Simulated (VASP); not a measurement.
# Na3AlO3 (P-4m2) in VASP: relaxation of cell and atoms with PBE

Aim: the relaxation of cell and atoms of Na3AlO3 with PBE.

Program: VASP 6.6.1. These are calculated values, not measurements. Logs are shortened: lines on timing, memory, paths and dates and some standing lists are left out, and cuts for length are marked.

## (1) The cell of the first run

It takes space group P-4m2 (No. 115, tetragonal). The conventional cell has a = 4.150 Å, b = 4.150 Å, c = 5.845 Å, α = 90.00°, β = 90.00°, γ = 90.00°. Na (site symmetry -4m2) has 4 Na at 2.85 Å and 10 O at 2.92 to 3.38 Å and 4 Al at 2.93 Å within 3.8 Å. Within 2.9 Å of Na (site symmetry 2mm) lie 4 O at 2.09 to 2.29 Å and 2 Na at 2.85 Å and 2 Al at 2.85 Å. Al (site symmetry -4m2) has 2 O at 1.68 Å within 2.2 Å. Within 2.2 Å of O (site symmetry 2mm) lie 1 Al at 1.68 Å and 2 Na at 2.09 Å. Within 3.0 Å of O (site symmetry -4m2) lie 6 Na at 2.29 to 2.92 Å.

The cell was generated, and may not be a known phase.

## (2) Relaxation of cell and atoms, PBE

INCAR

```
PREC     = Accurate       # precision mode
ENCUT    = 600            # plane-wave cutoff, eV
EDIFF    = 1E-7           # SCF threshold, eV
ISMEAR   = 0              # smearing method
SIGMA    = 0.15           # smearing width, eV
LREAL    = False          # projectors in reciprocal space
LASPH    = True           # aspherical terms in the spheres
NELM     = 120            # most SCF steps
ALGO     = Normal         # electronic algorithm
ISIF     = 3              # what is computed and relaxed
LWAVE    = False          # write WAVECAR
LCHARG   = False          # write CHGCAR
GGA      = PE             # functional
IBRION   = 2              # ionic algorithm
NSW      = 36             # ionic steps
EDIFFG   = -0.08          # ionic threshold
GGA_COMPAT= False        
NELMIN   = 4
```

KPOINTS

```
Automatic mesh
0
Gamma
  3 3 2
```

POSCAR

```
Na3AlO3
1.0
    4.1503588300      0.0000000000      0.0000000000
    0.0000000000      4.1503588300      0.0000000000
    0.0000000000      0.0000000000      5.8449258100
Na Al O
3 1 3
Direct
    0.0000000000      0.0000000000      0.0000000000
    0.0000000000      0.5000000000      0.6652581600
    0.5000000000      0.0000000000      0.3347418400
    0.5000000000      0.5000000000      0.0000000000
    0.5000000000      0.5000000000      0.2876805400
    0.5000000000      0.5000000000      0.7123194600
    0.0000000000      0.0000000000      0.5000000000
```

Potentials or basis: VASP PAW PBE potentials, release 64 (Na_pv, Al, O).

On the command line:

```sh
> cat potpaw_PBE.64/Na_pv/POTCAR potpaw_PBE.64/Al/POTCAR potpaw_PBE.64/O/POTCAR > POTCAR
> mpirun -np 1 vasp_std > vasp.out
```

OUTCAR:

```text
PREC = Accurate
   ENCUT = 600
   EDIFF = 1E-7
   ISMEAR = 0
   LREAL = False
   LASPH = True
   NELM = 120
   ISIF = 3
   GGA = PE
   IBRION = 2
   NSW = 36
   EDIFFG = -0.08
   NELMIN = 4

 ion  position               nearest neighbor table
   1  0.000  0.000  0.000-   4 2.93   4 2.93   4 2.93   4 2.93
   2  0.000  0.500  0.665-   6 2.09   6 2.09   7 2.29   7 2.29   4 2.85   4 2.85
   3  0.500  0.000  0.335-   5 2.09   5 2.09   7 2.29   7 2.29   4 2.85   4 2.85
   4  0.500  0.500  0.000-   5 1.68   6 1.68   2 2.85   3 2.85   3 2.85   2 2.85   1 2.93   1 2.93
                             1 2.93   1 2.93
   5  0.500  0.500  0.288-   4 1.68   3 2.09   3 2.09
   6  0.500  0.500  0.712-   4 1.68   2 2.09   2 2.09
   7  0.000  0.000  0.500-   2 2.29   3 2.29   2 2.29   3 2.29

  LATTYP: Found a simple tetragonal cell.
 ALAT       =     4.1503588300
 C/A-ratio  =     1.4082940896

  Lattice vectors:

 A1 = (   4.1503588300,   0.0000000000,   0.0000000000)
 A2 = (   0.0000000000,   4.1503588300,   0.0000000000)
 A3 = (   0.0000000000,   0.0000000000,   5.8449258100)

Analysis of symmetry for initial positions (statically):
=====================================================================
 Subroutine PRICEL returns:
 Original cell was already a primitive cell.

 Routine SETGRP: Setting up the symmetry group for a
 simple tetragonal supercell.

 Subroutine GETGRP returns: Found  8 space group operations
 (whereof  8 operations were pure point group operations)
 out of a pool of 16 trial point group operations.

The static configuration has the point symmetry D_2d.

Analysis of symmetry for dynamics (positions and initial velocities):
=====================================================================
 Subroutine PRICEL returns:
 Original cell was already a primitive cell.

 Routine SETGRP: Setting up the symmetry group for a
 simple tetragonal supercell.

 Subroutine GETGRP returns: Found  8 space group operations
 (whereof  8 operations were pure point group operations)
 out of a pool of 16 trial point group operations.

The dynamic configuration has the point symmetry D_2d.

 Subroutine INISYM returns: Found  8 space group operations
 (whereof  8 operations are pure point group operations),
 and found     1 'primitive' translations

----------------------------------------------------------------------------------------

                                     Primitive cell

  volume of cell :     100.6816

  direct lattice vectors                    reciprocal lattice vectors
     4.150358830  0.000000000  0.000000000     0.240943022  0.000000000  0.000000000
     0.000000000  4.150358830  0.000000000     0.000000000  0.240943022  0.000000000
     0.000000000  0.000000000  5.844925810     0.000000000  0.000000000  0.171088570

  length of vectors
     4.150358830  4.150358830  5.844925810     0.240943022  0.240943022  0.171088570

  position of ions in fractional coordinates (direct lattice)
     0.000000000  0.000000000  0.000000000
     0.000000000  0.500000000  0.665258160
     0.500000000  0.000000000  0.334741840
     0.500000000  0.500000000  0.000000000
     0.500000000  0.500000000  0.287680540
     0.500000000  0.500000000  0.712319460
     0.000000000  0.000000000  0.500000000

  ion indices of the primitive-cell ions
   primitive index   ion index
                 1           1
                 2           2
                 3           3
                 4           4
                 5           5
                 6           6
                 7           7

----------------------------------------------------------------------------------------

 KPOINTS: Automatic mesh

Automatic generation of k-mesh.
 Grid dimensions read from file:
 generate k-points for:    3    3    2

 Generating k-lattice:

  Cartesian coordinates                     Fractional coordinates (reciprocal lattice)
     0.080314341  0.000000000  0.000000000     0.333333333  0.000000000  0.000000000
     0.000000000  0.080314341  0.000000000     0.000000000  0.333333333  0.000000000
     0.000000000  0.000000000  0.085544285     0.000000000  0.000000000  0.500000000

  Length of vectors
     0.080314341  0.080314341  0.085544285

  Shift w.r.t. Gamma in fractional coordinates (k-lattice)
     0.000000000  0.000000000  0.000000000

 Subroutine IBZKPT returns following result:
 ===========================================

 Found      6 irreducible k-points:

 Following reciprocal coordinates:
            Coordinates               Weight
  0.000000  0.000000  0.000000      1.000000
  0.333333  0.000000  0.000000      4.000000
  0.333333  0.333333  0.000000      4.000000
  0.000000  0.000000  0.500000      1.000000
  0.333333  0.000000  0.500000      4.000000
  0.333333  0.333333  0.500000      4.000000
   k-points           NKPTS =      6   k-points in BZ     NKDIM =      6   number of bands    NBANDS=     25
   number of dos      NEDOS =    301   number of ions     NIONS =      7
   total plane-waves  NPLWV =  62208
   dimension x,y,z NGX =    36 NGY =   36 NGZ =   48
   dimension x,y,z NGXF=    72 NGYF=   72 NGZF=   96
   ions per type =               3   1   3
   NGX,Y,Z   is equivalent  to a cutoff of  14.42, 14.42, 13.65 a.u.
   NGXF,Y,Z  is equivalent  to a cutoff of  28.84, 28.84, 27.31 a.u.
 SYSTEM =  unknown system
   PREC   = accura    normal or accurate (medium, high low for compatibility)
   ISTART =      0    job   : 0-new  1-cont  2-samecut
   ICHARG =      2    charge: 1-file 2-atom 10-const
   ISPIN  =      1    spin polarized calculation?
   LNONCOLLINEAR =      F non collinear calculations
   LSORBIT =      F    spin-orbit coupling
   LASPH  =      T    aspherical Exc in radial PAW
   ENCUT  =  600.0 eV  44.10 Ry    6.64 a.u.   8.29  8.29 11.67*2*pi/ulx,y,z
   NELM   =    120;   NELMIN=  4; NELMDL= -5     # of ELM steps
   EDIFF  = 0.1E-06   stopping-criterion for ELM
   LREAL  =      F    real-space projection
   EDIFFG = -.8E-01   stopping-criterion for IOM
   NSW    =     36    number of steps for IOM
   IBRION =      2    ionic relax: 0-MD 1-quasi-New 2-CG
   NFREE  =      1    steps in history (QN), initial steepest desc. (CG)
   ISIF   =      3    stress and relaxation
   ISYM   =      2    0-nonsym 1-usesym 2-fastsym
   POTIM  = 0.5000    time-step for ionic-motion
   TEBEG  =    0.0;   TEEND  =   0.0 temperature during run
   PSTRESS=    0.0 pullay stress
   NELECT =      42.0000    total number of electrons
   NUPDOWN=      -1.0000    fix difference up-down
   EMIN   =  10.00;   EMAX   =-10.00  energy-range for DOS
   EFERMI =   0.00;   METHOD = LEGACY
   ISMEAR =     0;   SIGMA  =   0.15  broadening in eV -4-tet -1-fermi 0-gaus
   EFERMI_NEDOS =   21; number of points for ismear=-14 and -15
   IALGO  =     38    algorithm
   IMIX   =      4    mixing-type and parameters
     AMIX     =   0.40;   BMIX     =  1.00
     AMIX_MAG =   1.60;   BMIX_MAG =  1.00
  volume/ion in A,a.u.               =      14.38        97.06
  Fermi-wavevector in a.u.,A,eV,Ry     =   1.223229  2.311568 20.358256  1.496290
  Thomas-Fermi vector in A             =   2.358348
   LORBIT       =      0    0 simple, 1 ext, 2 COOP (PROOUT), +10 PAW based schemes
   GGA     = PE    functional components
   LHFCALC =     F    Hartree Fock is set to
   AEXX    =    0.0000 exact exchange contribution
   IVDW    =     0    specifies the selected vdW correction
   LEPSILON=     F    determine dielectric tensor
   LRPA    =     F    only Hartree local field effects (RPA)
 conjugate gradient relaxation of ions
 non-spin polarized calculation
 Gauss-broadening in eV      SIGMA  =   0.15
  energy-cutoff  :      600.00
  volume of cell :      100.68
 maximum number of plane-waves:      3400
 NGX is ok and might be reduce to    36

--------------------------------------- Ionic step        1  -------------------------------------------

 number of electron      42.0000016 magnetization

 Free energy of the ion-electron system (eV)
  ---------------------------------------------------
  ext. energy  EPLUGINS =         0.00000000
  ---------------------------------------------------
  free energy    TOTEN  =       -27.57627476 eV

  energy without entropy =      -27.51633555  energy(sigma->0) =      -27.54630516

------------------------ aborting loop because EDIFF is reached ----------------------------------------

  FORCE on cell =-STRESS in cart. coord.  units (eV):
  Direction    XX          YY          ZZ          XY          YZ          ZX
  --------------------------------------------------------------------------------------
  -------------------------------------------------------------------------------------
  Total       10.0213959     10.0213959      0.1668993      0.0000000      0.0000000      0.0000000
  in kB      159.4734924    159.4734924      2.6559193      0.0000000      0.0000000      0.0000000
  external PRESSURE =     107.2009680 kB  Pullay stress =       0.0000000 kB
[... 104 lines left out ...]
  FREE ENERGIE OF THE ION-ELECTRON SYSTEM (eV)
  ---------------------------------------------------
  free  energy   TOTEN  =       -29.0082366442 eV

  energy  without entropy=      -28.9829705289  energy(sigma->0) =      -28.99560359

[... ionic steps 4 to 23 ...]

--------------------------------------- Ionic step       24  -------------------------------------------

 number of electron      42.0000029 magnetization

------------------------ aborting loop because EDIFF is reached ----------------------------------------

  FORCE on cell =-STRESS in cart. coord.  units (eV):
  Direction    XX          YY          ZZ          XY          YZ          ZX
  --------------------------------------------------------------------------------------
  -------------------------------------------------------------------------------------
  Total       -0.0211157     -0.0211157     -0.4381759      0.0000000     -0.0000000      0.0000000
  in kB       -0.2691478     -0.2691478     -5.5851391      0.0000000     -0.0000000      0.0000000
  external PRESSURE =      -2.0411449 kB  Pullay stress =       0.0000000 kB
[... 67 lines left out ...]
  energy  without entropy=      -30.6311028069  energy(sigma->0) =      -30.64172198

--------------------------------------- Ionic step       26  -------------------------------------------

 number of electron      42.0000038 magnetization

 Free energy of the ion-electron system (eV)
  ---------------------------------------------------
  ext. energy  EPLUGINS =         0.00000000
  ---------------------------------------------------
  free energy    TOTEN  =       -30.65347390 eV

  energy without entropy =      -30.63227007  energy(sigma->0) =      -30.64287198

 E-fermi :   0.6287     XC(G=0):  -8.0584

 val. band max:        0.5300556772   @ k =   0.0000   0.0000   0.5000
 cond. band min:       0.9429578790   @ k =   0.3333   0.0000   0.0000
 fundamental gap:      0.4129022018
 Fermi energy:         0.6287057371

 k-point     1 :       0.0000    0.0000    0.0000
  band No.  band energies     occupation
      1     -24.0262      2.00000
      2     -24.0262      2.00000
      3     -23.8705      2.00000
      4     -20.8799      2.00000
      5     -20.8558      2.00000
      6     -20.7865      2.00000
[... 191 lines left out ...]
  FREE ENERGIE OF THE ION-ELECTRON SYSTEM (eV)
  ---------------------------------------------------
  free  energy   TOTEN  =       -30.6534738974 eV

  energy  without entropy=      -30.6322700650  energy(sigma->0) =      -30.64287198

 reached required accuracy - stopping structural energy minimisation
```

Run time: 8.8 min. Hardware: 1 thread of Intel Xeon (Emerald Rapids), shared host; peak memory 0.24 GiB.

Results:

- Free energy: -30.6535 eV
- Relaxed volume: 18.02 Å³/atom
- Relaxed cell: a = 4.624 Å, b = 4.624 Å, c = 5.899 Å, α = 90.00°, β = 90.00°, γ = 90.00°
- Space group after relaxing (to 0.1 Å): P4/mmm (No. 123)
- Energy gained by relaxing: 439.6 meV/atom
- Ionic steps: 26
- Pressure after relaxing: -0.2 GPa
- Largest force after relaxing: 0.077 eV/Å
- Band gap on the k mesh: zero (bands 21 and 22 overlap by 0.01 eV)

Forces in eV/Å, atoms in the order of the input:
```
Na   0.000  0.000  0.000
Na   0.000  0.000  0.077
Na   0.000  0.000 -0.077
Al   0.000  0.000  0.000
O    0.000  0.000 -0.077
O    0.000  0.000  0.077
O    0.000  0.000  0.000
```

The path:
| step | energy change (eV) | largest force (eV/Å) | pressure (GPa) | volume (Å³) |
| --- | --- | --- | --- | --- |
| 1 | 0.0000 | 2.6004 | 10.72 | 100.68 |
| 2 | -1.4229 | 2.8047 | 8.21 | 115.20 |
| 3 | -1.4320 | 3.5281 | 8.39 | 116.75 |
| 4 | -2.1558 | 1.3220 | -0.34 | 132.01 |
| 5 | -2.1887 | 1.2150 | -2.01 | 136.35 |
| 6 | -2.3020 | 1.0913 | -1.91 | 137.91 |
| 7 | -2.4772 | 1.2270 | -1.29 | 142.65 |
| 8 | -2.5875 | 0.6603 | -2.14 | 142.89 |
| 9 | -2.7152 | 0.9026 | -3.95 | 143.48 |
| 10 | -2.8049 | 0.6687 | -3.48 | 141.42 |
| 11 | -2.9864 | 0.1494 | -1.84 | 135.36 |
| 12 | -2.9327 | 1.8063 | 2.60 | 123.76 |
| 13 | -3.0347 | 0.7175 | -0.32 | 130.74 |
| 14 | -3.0350 | 0.7705 | -0.18 | 130.38 |
| 15 | -3.0513 | 0.1974 | -0.53 | 128.91 |
| 16 | -3.0518 | 0.0871 | -0.59 | 128.62 |
| 17 | -3.0577 | 0.1524 | -0.33 | 127.73 |
| 18 | -3.0645 | 0.3130 | 0.34 | 125.60 |
| 19 | -3.0689 | 0.1078 | 0.03 | 125.15 |
| 20 | -3.0689 | 0.1080 | 0.02 | 125.14 |
| 21 | -3.0722 | 0.1085 | 0.15 | 124.91 |
| 22 | -3.0734 | 0.1088 | 0.29 | 124.67 |
| 23 | -3.0748 | 0.1018 | 0.08 | 125.09 |
| 24 | -3.0755 | 0.1925 | -0.20 | 125.70 |
| 25 | -3.0761 | 0.1636 | -0.19 | 125.81 |
| 26 | -3.0772 | 0.0773 | -0.17 | 126.15 |

Final structure:
```
CELL_PARAMETERS angstrom
4.62428 0.00000 0.00000
0.00000 4.62428 0.00000
0.00000 0.00000 5.89927
ATOMIC_POSITIONS crystal
Na 0.00000 0.00000 0.00000
Na 0.00000 0.50000 0.49155
Na 0.50000 0.00000 0.50845
Al 0.50000 0.50000 0.00000
O 0.50000 0.50000 0.27790
O 0.50000 0.50000 0.72210
O 0.00000 0.00000 0.50000
```

Caveat: the k points lie up to 0.53 Å⁻¹ apart in the final cell; the volume moved by over 15 % at a fixed basis, so the end points are rough; semilocal functionals underestimate gaps, and a narrow one can read as zero; the relaxation stopped at a loose force limit of 0.08 eV/Å, so its end isn't a converged minimum.

The gap in the log of VASP goes by the Fermi energy; the results here count the filled bands.